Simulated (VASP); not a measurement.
**HfS2: single point with r2SCAN**

HfS2, a slab with vacuum:

```xyz
3
Lattice="3.5760 0.0000 0.0000 -1.7880 3.1601 0.0000 0.0000 0.0000 30.4303" Properties=species:S:1:pos:R:3 pbc="T T T"
Hf    0.0000    0.0000    9.0000
S     0.0000    2.0978   10.4477
S     1.7880    1.0623    7.5523
```

This cell differs from its parent crystal: uniaxial x strain -2.0%.

```yaml
Program: VASP 6.6.1
Task: single point
Functional: r2SCAN
Potentials_or_basis: VASP PAW PBE potentials, release 64 (Hf_pv, S)
Cutoff: 440 eV
k_mesh: 12 × 12 × 1
Occupations: gaussian, width 0.01 eV
Spin: no spin polarisation
```

| Property | Result |
| --- | --- |
| Largest force | 0.087 eV/Å |
| Band gap on the k mesh | 1.50 eV (least direct gap 2.27 eV) |

Forces on the atoms (eV/Å):
```
Hf   0.000  0.000  0.000
S    0.000  0.002 -0.086
S    0.000 -0.002  0.086
```

Levels at points of the mesh, in eV from the valence-band top:
```tsv
k point	band 9	band 10	band 11	band 12	band 13	band 14
(0.00, 0.00, 0.00)	-0.99	-0.12	0.00	2.27	2.45	3.16
(0.50, 0.00, 0.00)	-2.43	-1.40	-1.22	1.53	4.47	4.78
(0.00, 0.50, 0.00)	-2.42	-1.47	-1.06	1.50	4.50	4.63
```

Wall time 24 min on 1 thread of Oxide Virtual Turin-like Processor, on a shared host, peak memory 0.49 GiB.

Caveat: the cell differs from its parent crystal (uniaxial x strain -2.0%); the PAW data sets were made with another functional, which shifts forces and pressure a little; spin-orbit coupling is left out, which moves the levels of the heavy elements.
